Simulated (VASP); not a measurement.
# PtS2 (P-3m1) in VASP: a series of runs, part 2 of 2

VASP 6.6.1. The steps go on from the part before.

## (3) Single point, PBE+U, collinear spin, zero start

INCAR

```
SYSTEM = PtS2
ALGO = Normal
EDIFF = 1E-6
ENCUT = 500
GGA = PE
GGA_COMPAT = .False.
ISIF = 2
ISMEAR = 0
ISPIN = 2
LASPH = .True.
LCHARG = .False.
LDAU = .True.
LDAUJ = 0 0
LDAUL = 2 -1
LDAUPRINT = 1
LDAUTYPE = 2
LDAUU = 3 0
LMAXMIX = 4
LORBIT = 11
LREAL = .False.
LWAVE = .False.
MAGMOM = 0 0 0
NBANDS = 22
NELM = 200
PREC = Accurate
SIGMA = 0.05
```

KPOINTS

```
k-points
0
Gamma
  6 6 4
  0 0 0
```

POSCAR

```
PtS2
1.0
    3.5431995400      0.0000000000      0.0000000000
   -1.7715997700      3.0685008100      0.0000000000
    0.0000000000      0.0000000000      5.0388000900
Pt S
1 2
Direct
    0.0000000000      0.0000000000      0.0000000000
    0.3333333333      0.6666666667      0.2500000000
    0.6666666667      0.3333333333      0.7500000000
```

Potentials or basis: VASP PAW PBE potentials, release 64 (Pt, S).

On the command line:

```sh
$ cat potpaw_PBE.64/Pt/POTCAR potpaw_PBE.64/S/POTCAR > POTCAR
$ mpirun -np 1 vasp_std > vasp.out
```

OUTCAR:

```text
SYSTEM = PtS2
   EDIFF = 1E-6
   ENCUT = 500
   GGA = PE
   ISIF = 2
   ISMEAR = 0
   ISPIN = 2
   LASPH = .True.
   LORBIT = 11
   LREAL = .False.
   NELM = 200
   PREC = Accurate

 ion  position               nearest neighbor table
   1  0.000  0.000  0.000-   2 2.40   3 2.40   3 2.40   2 2.40   3 2.40   2 2.40
   2  0.333  0.667  0.250-   1 2.40   1 2.40   1 2.40
   3  0.667  0.333  0.750-   1 2.40   1 2.40   1 2.40

  LATTYP: Found a hexagonal cell.
 ALAT       =     3.5431995400
 C/A-ratio  =     1.4221045225

  Lattice vectors:

 A1 = (   3.5431995400,   0.0000000000,   0.0000000000)
 A2 = (  -1.7715997700,   3.0685008100,   0.0000000000)
 A3 = (   0.0000000000,   0.0000000000,   5.0388000900)

Analysis of symmetry for initial positions (statically):
=====================================================================
 Subroutine PRICEL returns:
 Original cell was already a primitive cell.

 Routine SETGRP: Setting up the symmetry group for a
[... 1432 lines left out ...]
     21      18.2796      0.00000
     22      20.4890      0.00000

------------------------ aborting loop because EDIFF is reached ----------------------------------------

  FORCE on cell =-STRESS in cart. coord.  units (eV):
  Direction    XX          YY          ZZ          XY          YZ          ZX
  --------------------------------------------------------------------------------------
  -------------------------------------------------------------------------------------
  Total        0.1995855      0.1995855     -0.1839975      0.0000000     -0.0000000     -0.0000000
  in kB        5.8370121      5.8370121     -5.3811307      0.0000000     -0.0000000     -0.0000000
  external PRESSURE =       2.0976312 kB  Pullay stress =       0.0000000 kB

 VOLUME and BASIS-vectors are now :
 -----------------------------------------------------------------------------
  energy-cutoff  :      500.00
  volume of cell :       54.78
      direct lattice vectors                 reciprocal lattice vectors
     3.543199540  0.000000000  0.000000000     0.282230789  0.162946022  0.000000000
    -1.771599770  3.068500810  0.000000000     0.000000000  0.325892044  0.000000000
     0.000000000  0.000000000  5.038800090     0.000000000  0.000000000  0.198459947

 POSITION                                       TOTAL-FORCE (eV/Angst)
 -----------------------------------------------------------------------------------
      0.00000      0.00000      0.00000        -0.000000      0.000000      0.000000
     -0.00000      2.04567      1.25970         0.000000     -0.000000     -0.480152
      1.77160      1.02283      3.77910        -0.000000     -0.000000      0.480152
 -----------------------------------------------------------------------------------
    total drift:                               -0.000000     -0.000000     -0.000000

  FREE ENERGIE OF THE ION-ELECTRON SYSTEM (eV)
  ---------------------------------------------------
  free  energy   TOTEN  =       -13.2863238043 eV

  energy  without entropy=      -13.2863238043  energy(sigma->0) =      -13.28632380

 total charge

# of ion       s       p       d       tot
------------------------------------------
    1        0.671   0.743   8.167   9.581
    2        1.366   2.260   0.000   3.626
    3        1.366   2.260   0.000   3.626
--------------------------------------------------
tot          3.402   5.264   8.167  16.834

 magnetization (x)

# of ion       s       p       d       tot
------------------------------------------
    1        0.000   0.000  -0.000  -0.000
    2        0.000   0.000   0.000   0.000
    3        0.000   0.000   0.000   0.000
--------------------------------------------------
tot          0.000   0.000  -0.000  -0.000
```

stdout:

```text
POSCAR found type information on POSCAR PtS
 POSCAR found :  2 types and       3 ions
 scaLAPACK will be used
 LDA part: xc-table for (Slater+PW92), standard interpolation
 POSCAR, INCAR and KPOINTS ok, starting setup
 FFT: planning ... GRIDC
 FFT: planning ... GRID_SOFT
 FFT: planning ... GRID
 WAVECAR not read
 entering main loop
```

Wall time 68 s (1 thread of Intel Xeon 8481C, shared host); peak memory 0.22 GiB.

Results:

```
Free energy                                           : -13.2863 eV
Pressure                                              : 0.2 GPa
Largest force                                         : 0.480 eV/Å
Band gap on the k mesh                                : 0.45 eV (least direct gap 1.35 eV)
Net moment                                            : 0.00 μB per cell
Valence electrons inside the program's atomic spheres : Pt 9.58; S 3.63
```

Forces in eV/Å, atoms in the order of the input:
```
Pt   0.000  0.000  0.000
S    0.000  0.000 -0.480
S    0.000  0.000  0.480
```

Stress tensor (GPa, compression positive):
```
 0.58  0.00  0.00
 0.00  0.58  0.00
 0.00  0.00 -0.54
```

Eigenvalues of the final occupation matrices:
```
    site  spin  trace               eigenvalues
site 1 d     1   4.11  0.67 0.67 0.92 0.92 0.92
site 1 d     2   4.11  0.67 0.67 0.92 0.92 0.92
```

Caveat: spin-orbit coupling is left out, which moves the levels of the heavy elements. A k mesh can miss the band edges.

## (4) Single point, PBE+U, collinear spin, zero start

INCAR

```
ALGO = Normal
EDIFF = 1E-6
ENCUT = 500
GGA = PE
GGA_COMPAT = F
ISIF = 2
ISMEAR = 0
ISPIN = 2
LASPH = T
LCHARG = T
LDAU = T
LDAUJ = 0 0
LDAUL = 2 -1
LDAUPRINT = 1
LDAUTYPE = 2
LDAUU = 3 0
LELF = T
LMAXMIX = 4
LORBIT = 11
LREAL = F
LVHAR = T
LWAVE = F
MAGMOM = 0 0 0
NBANDS = 22
NELM = 200
PREC = Accurate
SIGMA = 0.05
```

KPOINTS

```
k-points
0
Gamma
  6 6 4
```

POSCAR is that of step 3.

On the command line:

```sh
$ cat potpaw_PBE.64/Pt/POTCAR potpaw_PBE.64/S/POTCAR > POTCAR
$ mpirun -np 1 vasp_std > vasp.out
```

Wall time 66 s (1 thread of Intel Xeon 8481C, shared host); peak memory 0.22 GiB.

The run converged. Its results:

| Quantity | Value |
| --- | --- |
| Free energy | -13.2863 eV |
| Pressure | 0.2 GPa |
| Largest force | 0.480 eV/Å |
| Band gap on the k mesh | 0.45 eV (least direct gap 1.35 eV) |
| Net moment | 0.00 μB per cell |
| Valence electrons inside the program's atomic spheres | Pt 9.58; S 3.63 |

Forces on the atoms (eV/Å):
```
Pt   0.000  0.000  0.000
S    0.000  0.000 -0.480
S    0.000  0.000  0.480
```

Stress tensor (GPa, compression positive):
```
 0.58  0.00  0.00
 0.00  0.58  0.00
 0.00  0.00 -0.54
```

Levels at points of the mesh, in eV from the valence-band top:
Spin up:
```
           k point  band 7  band 8  band 9  band 10  band 11  band 12  band 13  band 14  band 15  band 16
(0.00, 0.00, 0.00)   -4.54   -2.77   -1.11    -1.11     0.00     1.67     1.67     4.57     5.29     8.07
(0.50, 0.00, 0.00)   -3.94   -3.71   -3.51    -3.18    -2.86     1.16     2.32     5.33     6.42     7.76
(0.00, 0.00, 0.50)   -4.57   -2.88   -1.56    -1.43    -1.43     2.34     2.34     5.60     6.93     7.73
(0.50, 0.00, 0.50)   -3.94   -3.81   -3.38    -2.64    -1.49     1.28     1.98     4.96     5.30     7.44
```
Spin down:
```csv
k point,band 8,band 9,band 10,band 11,band 12,band 13,band 14,band 15
"(0.00, 0.00, 0.00)",-2.77,-1.11,-1.11,0.00,1.67,1.67,4.57,5.29
"(0.50, 0.00, 0.00)",-3.71,-3.51,-3.18,-2.86,1.16,2.32,5.33,6.42
"(0.00, 0.00, 0.50)",-2.88,-1.56,-1.43,-1.43,2.34,2.34,5.60,6.93
"(0.50, 0.00, 0.50)",-3.81,-3.38,-2.64,-1.49,1.28,1.98,4.96,5.30
```

Eigenvalues of the final occupation matrices:
```
    site  spin  trace               eigenvalues
site 1 d     1   4.11  0.67 0.67 0.92 0.92 0.92
site 1 d     2   4.11  0.67 0.67 0.92 0.92 0.92
```

Caveat: spin-orbit coupling is left out, which moves the levels of the heavy elements.

## (5) Single point, PBE+U, collinear spin

INCAR

```
SYSTEM = PtS2
ALGO = Normal
EDIFF = 1E-6
ENCUT = 500
GGA = PE
GGA_COMPAT = .False.
ISIF = 2
ISMEAR = 0
ISPIN = 2
LASPH = .True.
LCHARG = .False.
LDAU = .True.
LDAUJ = 0 0
LDAUL = 2 -1
LDAUPRINT = 1
LDAUTYPE = 2
LDAUU = 3 0
LMAXMIX = 4
LORBIT = 11
LREAL = .False.
LWAVE = .False.
MAGMOM = 4 0 0
NBANDS = 22
NELM = 200
PREC = Accurate
SIGMA = 0.05
```

KPOINTS

```
k-points
0
Gamma
  6 6 4
  0 0 0
```

POSCAR is that of step 4.

On the command line:

```sh
$ cat potpaw_PBE.64/Pt/POTCAR potpaw_PBE.64/S/POTCAR > POTCAR
$ mpirun -np 1 vasp_std > vasp.out
```

Run time: 59 s. Hardware: 1 thread of Intel Xeon 8481C, shared host; peak memory 0.22 GiB.

The run converged. Its results:

| Item | Value |
| --- | --- |
| Free energy | -13.2863 eV |
| Pressure | 0.2 GPa |
| Largest force | 0.480 eV/Å |
| Band gap on the k mesh | 0.45 eV (least direct gap 1.35 eV) |
| Net moment | 0.00 μB per cell |
| Valence electrons inside the program's atomic spheres | Pt 9.58; S 3.63 |

Forces on the atoms (eV/Å):
```
Pt   0.000  0.000  0.000
S    0.000  0.000 -0.480
S    0.000  0.000  0.480
```

Stress tensor (GPa, compression positive):
```
 0.58  0.00  0.00
 0.00  0.58  0.00
 0.00  0.00 -0.55
```

Levels at points of the mesh, in eV from the valence-band top:
Spin up:
```
           k point  band 7  band 8  band 9  band 10  band 11  band 12  band 13  band 14  band 15  band 16
(0.00, 0.00, 0.00)   -4.54   -2.77   -1.11    -1.11     0.00     1.67     1.67     4.57     5.29     8.07
(0.50, 0.00, 0.00)   -3.94   -3.71   -3.51    -3.18    -2.86     1.16     2.32     5.33     6.42     7.76
(0.00, 0.00, 0.50)   -4.57   -2.88   -1.56    -1.43    -1.43     2.34     2.34     5.60     6.93     7.73
(0.50, 0.00, 0.50)   -3.94   -3.81   -3.38    -2.64    -1.49     1.28     1.98     4.96     5.30     7.44
```
Spin down:
```tsv
k point	band 9	band 10	band 11	band 12	band 13	band 14
(0.00, 0.00, 0.00)	-1.11	-1.11	0.00	1.67	1.67	4.57
(0.50, 0.00, 0.00)	-3.51	-3.18	-2.86	1.16	2.32	5.33
(0.00, 0.00, 0.50)	-1.56	-1.43	-1.43	2.34	2.34	5.60
(0.50, 0.00, 0.50)	-3.38	-2.64	-1.49	1.28	1.98	4.96
```

Eigenvalues of the final occupation matrices:
```
    site  spin  trace               eigenvalues
site 1 d     1   4.11  0.67 0.67 0.92 0.92 0.92
site 1 d     2   4.11  0.67 0.67 0.92 0.92 0.92
```

Caveat: spin-orbit coupling is left out, which moves the levels of the heavy elements. A k mesh can miss the band edges.
